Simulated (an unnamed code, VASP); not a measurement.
**AlNi2 in VASP and in the unnamed code**

```
CELL_PARAMETERS angstrom
3.88340 0.00360 0.04189
-1.93859 3.38846 -0.04717
0.05170 -0.03737 4.80056
ATOMIC_POSITIONS crystal
Al 0.29415 0.66329 0.20072
Al 0.64491 0.33812 0.79981
Ni 0.34460 0.66672 0.66133
Ni 0.68065 0.35083 0.31908
Ni 0.00364 0.01153 0.50678
Ni 0.98870 0.98625 0.01781
```

Change from the starting cell: kmesh displaced: [2, 2, 2] Gamma-centred.

Alike in both runs: task single point; functional r2SCAN; k mesh 2 × 2 × 2; occupations gaussian, width 0.1 eV; no spin polarisation.

```csv
,VASP,unnamed code
version,VASP 6.6.1,unnamed code
potentials or method,"VASP PAW PBE potentials, release 64 (Al, Ni), cutoff 520 eV","scalar-relativistic, plane waves, PAW"
valence electrons in the cell,46,78
```

|  | VASP | unnamed code | unnamed code less VASP |
| --- | --- | --- | --- |
| gap on the k mesh at the Fermi level (eV) | none | none | - |
| pressure (GPa) | 15.0 | 15.1 | +0.10 |
| traceless stress, the component that is largest in VASP (GPa) | 2.83 | 2.85 | +0.023 |
| rms of the force components (eV/Å) | 1.012 | 1.007 | -0.0053 |

VASP's potentials were made for PBE, not for r2SCAN. Atom by atom the forces differ by 0.006 eV/Å (rms over components). A gap of «none» marks a metal or a gap that the smearing closes. VASP's potentials hold 46 valence electrons a cell and the unnamed code's 78, so a difference there can come from the potentials and not from the codes.

The k mesh is coarse, so the values compare programs but aren't converged.

Run times:

|  | VASP | unnamed code |
| --- | --- | --- |
| wall time | not given | 11 s |
| run on | 1 core | 1 thread |
| processor | Intel Xeon Platinum 8259CL (Skylake/Cascade Lake) | Intel Xeon Platinum 8259CL (Skylake/Cascade Lake) |
| launch command | `mpirun -np 1 vasp_std > vasp.out` | `dft run input.yaml --threads 1 --pin off --max-ram 2560MiB --backend cpu --events-out ev --progress --plain --runs-dir out` |

Each run was timed once on a shared host, so it is rough. A time includes anything else that the run computed. The unnamed code was a development build. These times show the scale of the cost.
